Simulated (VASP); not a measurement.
# TlBr (Pm-3m) in VASP: notebook

TlBr is run at these levels: LDA; tasks: single point.

Everything below comes from runs of VASP 6.6.1. Logs are shortened: lines on timing, memory, paths and dates and some standing lists are left out, and cuts for length are marked.

**1. The cell of the first run**

Symmetry: Pm-3m, No. 221, cubic system. Conventional cell: a = 3.899 Å, b = 3.899 Å, c = 3.899 Å, α = 90.00°, β = 90.00°, γ = 90.00°. Tl (site symmetry m-3m) has 8 Br at 3.38 Å and 6 Tl at 3.90 Å within 4.4 Å. Within 4.4 Å of Br (site symmetry m-3m) lie 8 Tl at 3.38 Å and 6 Br at 3.90 Å.

**2. Single point, LDA**

File INCAR:

```
ALGO = Normal
EDIFF = 1E-6
ENCUT = 500
GGA_COMPAT = F
ISIF = 2
ISMEAR = -1
LASPH = T
LCHARG = F
LREAL = F
LWAVE = F
NBANDS = 17
NELM = 120
PREC = Accurate
SIGMA = 0.05
```

File KPOINTS:

```
k-points
0
Gamma
  7 7 7
```

File POSCAR:

```
TlBr
1.0
    3.8987527127      0.0000000000      0.0000000000
    0.0000000000      3.8987527127      0.0000000000
    0.0000000000      0.0000000000      3.8987527127
Tl Br
1 1
Direct
    0.0000000000      0.0000000000      0.0000000000
    0.5000000000      0.5000000000      0.5000000000
```

Potentials or basis: VASP PAW LDA potentials, release 64 (Tl_d, Br).

Run with:

```console
> cat potpaw_LDA.64/Tl_d/POTCAR potpaw_LDA.64/Br/POTCAR > POTCAR
> mpirun -np 1 vasp_std > vasp.out
```

OUTCAR:

```text
EDIFF = 1E-6
   ENCUT = 500
   ISIF = 2
   ISMEAR = -1
   LASPH = T
   LREAL = F
   NELM = 120
   PREC = Accurate

 ion  position               nearest neighbor table
   1  0.000  0.000  0.000-   2 3.38   2 3.38   2 3.38   2 3.38   2 3.38   2 3.38   2 3.38   2 3.38

   2  0.500  0.500  0.500-   1 3.38   1 3.38   1 3.38   1 3.38   1 3.38   1 3.38   1 3.38   1 3.38

  LATTYP: Found a simple cubic cell.
 ALAT       =     3.8987527127

  Lattice vectors:

 A1 = (   3.8987527127,   0.0000000000,   0.0000000000)
 A2 = (   0.0000000000,   3.8987527127,   0.0000000000)
 A3 = (   0.0000000000,   0.0000000000,   3.8987527127)

Analysis of symmetry for initial positions (statically):
=====================================================================
 Subroutine PRICEL returns:
 Original cell was already a primitive cell.

 Routine SETGRP: Setting up the symmetry group for a
 simple cubic supercell.

 Subroutine GETGRP returns: Found 48 space group operations
 (whereof 48 operations were pure point group operations)
 out of a pool of 48 trial point group operations.

The static configuration has the point symmetry O_h .

Analysis of symmetry for dynamics (positions and initial velocities):
=====================================================================
 Subroutine PRICEL returns:
 Original cell was already a primitive cell.

 Routine SETGRP: Setting up the symmetry group for a
 simple cubic supercell.

 Subroutine GETGRP returns: Found 48 space group operations
 (whereof 48 operations were pure point group operations)
 out of a pool of 48 trial point group operations.

The dynamic configuration has the point symmetry O_h .

 Subroutine INISYM returns: Found 48 space group operations
 (whereof 48 operations are pure point group operations),
 and found     1 'primitive' translations

----------------------------------------------------------------------------------------

                                     Primitive cell

  volume of cell :      59.2621

  direct lattice vectors                    reciprocal lattice vectors
     3.898752713  0.000000000  0.000000000     0.256492287  0.000000000  0.000000000
     0.000000000  3.898752713  0.000000000     0.000000000  0.256492287  0.000000000
     0.000000000  0.000000000  3.898752713     0.000000000  0.000000000  0.256492287

  length of vectors
     3.898752713  3.898752713  3.898752713     0.256492287  0.256492287  0.256492287

  position of ions in fractional coordinates (direct lattice)
     0.000000000  0.000000000  0.000000000
     0.500000000  0.500000000  0.500000000

  ion indices of the primitive-cell ions
   primitive index   ion index
                 1           1
                 2           2

----------------------------------------------------------------------------------------

 KPOINTS: k-points

Automatic generation of k-mesh.
 Grid dimensions read from file:
 generate k-points for:    7    7    7

 Generating k-lattice:

  Cartesian coordinates                     Fractional coordinates (reciprocal lattice)
     0.036641755  0.000000000  0.000000000     0.142857143  0.000000000  0.000000000
     0.000000000  0.036641755  0.000000000     0.000000000  0.142857143  0.000000000
     0.000000000  0.000000000  0.036641755     0.000000000  0.000000000  0.142857143

  Length of vectors
     0.036641755  0.036641755  0.036641755

  Shift w.r.t. Gamma in fractional coordinates (k-lattice)
     0.000000000  0.000000000  0.000000000

 Subroutine IBZKPT returns following result:
 ===========================================

 Found     20 irreducible k-points:

 Following reciprocal coordinates:
            Coordinates               Weight
  0.000000  0.000000  0.000000      1.000000
  0.142857  0.000000  0.000000      6.000000
  0.285714  0.000000  0.000000      6.000000
  0.428571  0.000000  0.000000      6.000000
  0.142857  0.142857  0.000000     12.000000
  0.285714  0.142857  0.000000     24.000000
[... 12 lines left out ...]
  0.428571  0.428571  0.285714     24.000000
  0.428571  0.428571  0.428571      8.000000
   k-points           NKPTS =     20   k-points in BZ     NKDIM =     20   number of bands    NBANDS=     17
   number of dos      NEDOS =    301   number of ions     NIONS =      2
   total plane-waves  NPLWV =  21952
   dimension x,y,z NGX =    28 NGY =   28 NGZ =   28
   dimension x,y,z NGXF=    56 NGYF=   56 NGZF=   56
   ions per type =               1   1
   NGX,Y,Z   is equivalent  to a cutoff of  11.94, 11.94, 11.94 a.u.
   NGXF,Y,Z  is equivalent  to a cutoff of  23.88, 23.88, 23.88 a.u.
 SYSTEM =  unknown system
   PREC   = accura    normal or accurate (medium, high low for compatibility)
   ISTART =      0    job   : 0-new  1-cont  2-samecut
   ICHARG =      2    charge: 1-file 2-atom 10-const
   ISPIN  =      1    spin polarized calculation?
   LNONCOLLINEAR =      F non collinear calculations
   LSORBIT =      F    spin-orbit coupling
   LASPH  =      T    aspherical Exc in radial PAW
   ENCUT  =  500.0 eV  36.75 Ry    6.06 a.u.   7.11  7.11  7.11*2*pi/ulx,y,z
   NELM   =    120;   NELMIN=  2; NELMDL= -5     # of ELM steps
   EDIFF  = 0.1E-05   stopping-criterion for ELM
   LREAL  =      F    real-space projection
   EDIFFG = 0.1E-04   stopping-criterion for IOM
   NSW    =      0    number of steps for IOM
   IBRION =     -1    ionic relax: 0-MD 1-quasi-New 2-CG
   NFREE  =      0    steps in history (QN), initial steepest desc. (CG)
   ISIF   =      2    stress and relaxation
   ISYM   =      2    0-nonsym 1-usesym 2-fastsym
   POTIM  = 0.5000    time-step for ionic-motion
   TEBEG  =    0.0;   TEEND  =   0.0 temperature during run
   PSTRESS=    0.0 pullay stress
   NELECT =      20.0000    total number of electrons
   NUPDOWN=      -1.0000    fix difference up-down
   EMIN   =  10.00;   EMAX   =-10.00  energy-range for DOS
   EFERMI =   0.00;   METHOD = LEGACY
   ISMEAR =    -1;   SIGMA  =   0.05  broadening in eV -4-tet -1-fermi 0-gaus
   EFERMI_NEDOS =   21; number of points for ismear=-14 and -15
   IALGO  =     38    algorithm
   IMIX   =      4    mixing-type and parameters
     AMIX     =   0.40;   BMIX     =  1.00
     AMIX_MAG =   1.60;   BMIX_MAG =  1.00
  volume/ion in A,a.u.               =      29.63       199.96
  Fermi-wavevector in a.u.,A,eV,Ry     =   1.139793  2.153896 17.675696  1.299127
  Thomas-Fermi vector in A             =   2.276496
   LORBIT       =      0    0 simple, 1 ext, 2 COOP (PROOUT), +10 PAW based schemes
   GGA     = CA    functional components
   LHFCALC =     F    Hartree Fock is set to
   AEXX    =    0.0000 exact exchange contribution
   IVDW    =     0    specifies the selected vdW correction
   LEPSILON=     F    determine dielectric tensor
   LRPA    =     F    only Hartree local field effects (RPA)
 non-spin polarized calculation
  energy-cutoff  :      500.00
  volume of cell :       59.26
 maximum number of plane-waves:      1514
   NGX = 15   NGY = 15   NGZ = 15

 number of electron      20.0000007 magnetization

 Free energy of the ion-electron system (eV)
  ---------------------------------------------------
  ext. energy  EPLUGINS =         0.00000000
  ---------------------------------------------------
  free energy    TOTEN  =        -6.54655175 eV

  energy without entropy =       -6.54655175  energy(sigma->0) =       -6.54655175

 E-fermi :   3.7387     XC(G=0):  -9.6665

 val. band max:        2.6960644581   @ k =   0.4286   0.0000   0.0000
 cond. band min:       4.7390412873   @ k =   0.4286   0.0000   0.0000
 fundamental gap:      2.0429768293
 Fermi energy:         3.7386982801

 k-point     1 :       0.0000    0.0000    0.0000
  band No.  band energies     occupation
      1     -11.2207      2.00000
      2      -7.3184      2.00000
      3      -7.3184      2.00000
      4      -7.1039      2.00000
      5      -7.1039      2.00000
      6      -7.1039      2.00000
[... 9 lines left out ...]
     16      14.5088      0.00000
     17      16.3999      0.00000

 k-point     2 :       0.1429    0.0000    0.0000
  band No.  band energies     occupation
      1     -11.1683      2.00000
      2      -7.3158      2.00000
      3      -7.2881      2.00000
      4      -7.1189      2.00000
      5      -7.1189      2.00000
      6      -7.1025      2.00000
[... 9 lines left out ...]
     16      15.6084      0.00000
     17      16.0583      0.00000

 k-point     3 :       0.2857    0.0000    0.0000
  band No.  band energies     occupation
      1     -11.0450      2.00000
      2      -7.3098      2.00000
      3      -7.2227      2.00000
      4      -7.1524      2.00000
      5      -7.1524      2.00000
      6      -7.0996      2.00000
[... 9 lines left out ...]
     16      14.4498      0.00000
     17      16.2886      0.00000

 k-point     4 :       0.4286    0.0000    0.0000
  band No.  band energies     occupation
      1     -10.9396      2.00000
      2      -7.3050      2.00000
      3      -7.1789      2.00000
      4      -7.1789      2.00000
      5      -7.1740      2.00000
      6      -7.0972      2.00000
[... 9 lines left out ...]
     16      15.4453      0.00000
     17      16.4129      0.00000

 k-point     5 :       0.1429    0.1429    0.0000
  band No.  band energies     occupation
      1     -11.1204      2.00000
      2      -7.2998      2.00000
      3      -7.2701      2.00000
      4      -7.1298      2.00000
      5      -7.1197      2.00000
      6      -7.1143      2.00000
[... 9 lines left out ...]
     16      14.5376      0.00000
     17      15.1185      0.00000

 k-point     6 :       0.2857    0.1429    0.0000
  band No.  band energies     occupation
      1     -11.0081      2.00000
      2      -7.2892      2.00000
      3      -7.2069      2.00000
      4      -7.1521      2.00000
      5      -7.1495      2.00000
      6      -7.1124      2.00000
[... 9 lines left out ...]
     16      14.3104      0.00000
     17      14.8215      0.00000

 k-point     7 :       0.4286    0.1429    0.0000
  band No.  band energies     occupation
      1     -10.9129      2.00000
      2      -7.2835      2.00000
      3      -7.1747      2.00000
      4      -7.1689      2.00000
      5      -7.1552      2.00000
      6      -7.1092      2.00000
[... 9 lines left out ...]
     16      15.1309      0.00000
     17      15.3250      0.00000

 k-point     8 :       0.2857    0.2857    0.0000
  band No.  band energies     occupation
      1     -10.9229      2.00000
      2      -7.2622      2.00000
      3      -7.1526      2.00000
      4      -7.1478      2.00000
      5      -7.1461      2.00000
      6      -7.1378      2.00000
[... 9 lines left out ...]
     16      13.9492      0.00000
     17      14.3290      0.00000
[... 123 lines left out ...]
      1     -10.8176      2.00000
      2      -7.2154      2.00000
      3      -7.2005      2.00000
      4      -7.1580      2.00000
      5      -7.1250      2.00000
      6      -7.0965      2.00000
[... 9 lines left out ...]
     16      13.7192      0.00000
     17      15.9136      0.00000

 k-point    16 :       0.4286    0.4286    0.1429
  band No.  band energies     occupation
      1     -10.7631      2.00000
      2      -7.1966      2.00000
      3      -7.1877      2.00000
      4      -7.1804      2.00000
      5      -7.1286      2.00000
      6      -7.0468      2.00000
[... 9 lines left out ...]
     16      13.9245      0.00000
     17      15.7996      0.00000

 k-point    17 :       0.2857    0.2857    0.2857
  band No.  band energies     occupation
      1     -10.8056      2.00000
      2      -7.2044      2.00000
      3      -7.2044      2.00000
      4      -7.1442      2.00000
      5      -7.1442      2.00000
      6      -7.1211      2.00000
[... 9 lines left out ...]
     16      13.2610      0.00000
     17      17.4332      0.00000

 k-point    18 :       0.4286    0.2857    0.2857
  band No.  band energies     occupation
      1     -10.7374      2.00000
      2      -7.2381      2.00000
      3      -7.2015      2.00000
      4      -7.1418      2.00000
      5      -7.1406      2.00000
      6      -7.0820      2.00000
[... 9 lines left out ...]
     16      14.2006      0.00000
     17      17.7251      0.00000

 k-point    19 :       0.4286    0.4286    0.2857
  band No.  band energies     occupation
      1     -10.6704      2.00000
      2      -7.2433      2.00000
      3      -7.2321      2.00000
      4      -7.1819      2.00000
      5      -7.1107      2.00000
      6      -7.0446      2.00000
[... 9 lines left out ...]
     16      14.8030      0.00000
     17      18.2663      0.00000

 k-point    20 :       0.4286    0.4286    0.4286
  band No.  band energies     occupation
      1     -10.5918      2.00000
      2      -7.2722      2.00000
      3      -7.2722      2.00000
      4      -7.2435      2.00000
      5      -7.0430      2.00000
      6      -7.0430      2.00000
[... 9 lines left out ...]
     16      15.3799      0.00000
     17      19.6020      0.00000

------------------------ aborting loop because EDIFF is reached ----------------------------------------

  FORCE on cell =-STRESS in cart. coord.  units (eV):
  Direction    XX          YY          ZZ          XY          YZ          ZX
  --------------------------------------------------------------------------------------
  -------------------------------------------------------------------------------------
  Total       -0.4960929     -0.4960929     -0.4960929      0.0000000      0.0000000     -0.0000000
  in kB      -13.4120927    -13.4120927    -13.4120927      0.0000000      0.0000000     -0.0000000
  external PRESSURE =     -13.4120927 kB  Pullay stress =       0.0000000 kB

 VOLUME and BASIS-vectors are now :
 -----------------------------------------------------------------------------
  energy-cutoff  :      500.00
  volume of cell :       59.26
      direct lattice vectors                 reciprocal lattice vectors
     3.898752713  0.000000000  0.000000000     0.256492287  0.000000000  0.000000000
     0.000000000  3.898752713  0.000000000     0.000000000  0.256492287  0.000000000
     0.000000000  0.000000000  3.898752713     0.000000000  0.000000000  0.256492287

 POSITION                                       TOTAL-FORCE (eV/Angst)
 -----------------------------------------------------------------------------------
      0.00000      0.00000      0.00000         0.000000      0.000000      0.000000
      1.94938      1.94938      1.94938         0.000000      0.000000      0.000000
 -----------------------------------------------------------------------------------
    total drift:                               -0.000000      0.000000      0.000000

  FREE ENERGIE OF THE ION-ELECTRON SYSTEM (eV)
  ---------------------------------------------------
  free  energy   TOTEN  =        -6.5465517510 eV

  energy  without entropy=       -6.5465517509  energy(sigma->0) =       -6.54655175
```

Wall time 11 s (1 thread of Intel Xeon 8259CL, shared host); peak memory 0.15 GiB.

Results:

```
Free energy            : -6.5466 eV
Pressure               : -1.3 GPa
Band gap on the k mesh : 2.04 eV
```

Caveat: spin-orbit coupling is left out, which moves the levels of the heavy elements; an odd mesh through Γ misses points on the zone boundary, where band edges can lie.

**3. Single point, LDA**

This run uses another cell than the first one, of 30.26 Å³/atom.

File INCAR:

```
SYSTEM = TlBr
PREC = Accurate
ENCUT = 500
EDIFF = 1E-6
ISMEAR = -1
SIGMA = 0.05
LREAL = .FALSE.
LASPH = .TRUE.
NELM = 120
ALGO = Normal
ISIF = 2
LWAVE = .FALSE.
LCHARG = .TRUE.
LELF = .TRUE.
LVHAR = .TRUE.
NBANDS = 17
GGA_COMPAT = .FALSE.
```

File KPOINTS:

```
regular mesh
0
G
  7 7 7
  0 0 0
```

File POSCAR:

```
TlBr
1.0
    3.9262096223      0.0000000000      0.0000000000
    0.0000000000      3.9262096223      0.0000000000
    0.0000000000      0.0000000000      3.9262096223
Tl Br
1 1
Direct
    0.0000000000      0.0000000000      0.0000000000
    0.5000000000      0.5000000000      0.5000000000
```

Potentials or basis: VASP PAW LDA potentials, release 64 (Tl_d, Br).

Run with:

```console
> cat potpaw_LDA.64/Tl_d/POTCAR potpaw_LDA.64/Br/POTCAR > POTCAR
> mpirun -np 1 vasp_std > vasp.out
```

OUTCAR:

```text
SYSTEM = TlBr
   PREC = Accurate
   ENCUT = 500
   EDIFF = 1E-6
   ISMEAR = -1
   LREAL = .FALSE.
   LASPH = .TRUE.
   NELM = 120
   ISIF = 2

 ion  position               nearest neighbor table
   1  0.000  0.000  0.000-   2 3.40   2 3.40   2 3.40   2 3.40   2 3.40   2 3.40   2 3.40   2 3.40

   2  0.500  0.500  0.500-   1 3.40   1 3.40   1 3.40   1 3.40   1 3.40   1 3.40   1 3.40   1 3.40

  LATTYP: Found a simple cubic cell.
 ALAT       =     3.9262096223

  Lattice vectors:

[... 581 lines left out ...]

  FORCE on cell =-STRESS in cart. coord.  units (eV):
  Direction    XX          YY          ZZ          XY          YZ          ZX
  --------------------------------------------------------------------------------------
  -------------------------------------------------------------------------------------
  Total       -0.7060000     -0.7060000     -0.7060000      0.0000000      0.0000000     -0.0000000
  in kB      -18.6893767    -18.6893767    -18.6893767      0.0000000      0.0000000     -0.0000000
  external PRESSURE =     -18.6893767 kB  Pullay stress =       0.0000000 kB

 VOLUME and BASIS-vectors are now :
 -----------------------------------------------------------------------------
  energy-cutoff  :      500.00
  volume of cell :       60.52
      direct lattice vectors                 reciprocal lattice vectors
     3.926209622  0.000000000  0.000000000     0.254698576  0.000000000  0.000000000
     0.000000000  3.926209622  0.000000000     0.000000000  0.254698576  0.000000000
     0.000000000  0.000000000  3.926209622     0.000000000  0.000000000  0.254698576

 POSITION                                       TOTAL-FORCE (eV/Angst)
 -----------------------------------------------------------------------------------
      0.00000      0.00000      0.00000         0.000000      0.000000      0.000000
      1.96310      1.96310      1.96310         0.000000      0.000000      0.000000
 -----------------------------------------------------------------------------------
    total drift:                                0.000000     -0.000000     -0.000000

  FREE ENERGIE OF THE ION-ELECTRON SYSTEM (eV)
  ---------------------------------------------------
  free  energy   TOTEN  =        -6.5341809507 eV

  energy  without entropy=       -6.5341809506  energy(sigma->0) =       -6.53418095
```

OSZICAR:

```text
N       E                     dE             d eps       ncg     rms          rms(c)
DAV:   1     0.930662520620E+02    0.93066E+02   -0.96199E+03   704   0.100E+03
DAV:   2    -0.322503944518E+01   -0.96291E+02   -0.92794E+02   836   0.220E+02
DAV:   3    -0.673442360917E+01   -0.35094E+01   -0.35006E+01   813   0.364E+01
DAV:   4    -0.675519249682E+01   -0.20769E-01   -0.20767E-01   851   0.331E+00
DAV:   5    -0.675539405659E+01   -0.20156E-03   -0.20156E-03   864   0.311E-01    0.300E+00
DAV:   6    -0.655871911039E+01    0.19667E+00   -0.30893E-01   736   0.288E+00    0.184E+00
DAV:   7    -0.653674630505E+01    0.21973E-01   -0.83401E-02   773   0.132E+00    0.931E-01
DAV:   8    -0.653447345855E+01    0.22728E-02   -0.12687E-02   724   0.667E-01    0.171E-01
DAV:   9    -0.653415698565E+01    0.31647E-03   -0.10645E-03   748   0.177E-01    0.628E-02
DAV:  10    -0.653418467983E+01   -0.27694E-04   -0.14653E-04   744   0.609E-02    0.212E-02
DAV:  11    -0.653418085806E+01    0.38218E-05   -0.14495E-05   787   0.228E-02    0.916E-03
DAV:  12    -0.653418095069E+01   -0.92622E-07   -0.73007E-07   485   0.518E-03
   1 F= -.65341810E+01 E0= -.65341810E+01  d E =-.111876E-09
```

Run time: 13 s. Hardware: 1 thread of Intel Xeon 8259CL, shared host; peak memory 0.16 GiB.

What came out:

- Free energy: -6.5342 eV
- Pressure: -1.9 GPa
- Band gap on the k mesh: 2.07 eV

Caveat: spin-orbit coupling is left out, which moves the levels of the heavy elements; an odd mesh through Γ misses points on the zone boundary, where band edges can lie. LDA gaps usually lie below the measured ones, often by a third to a half.
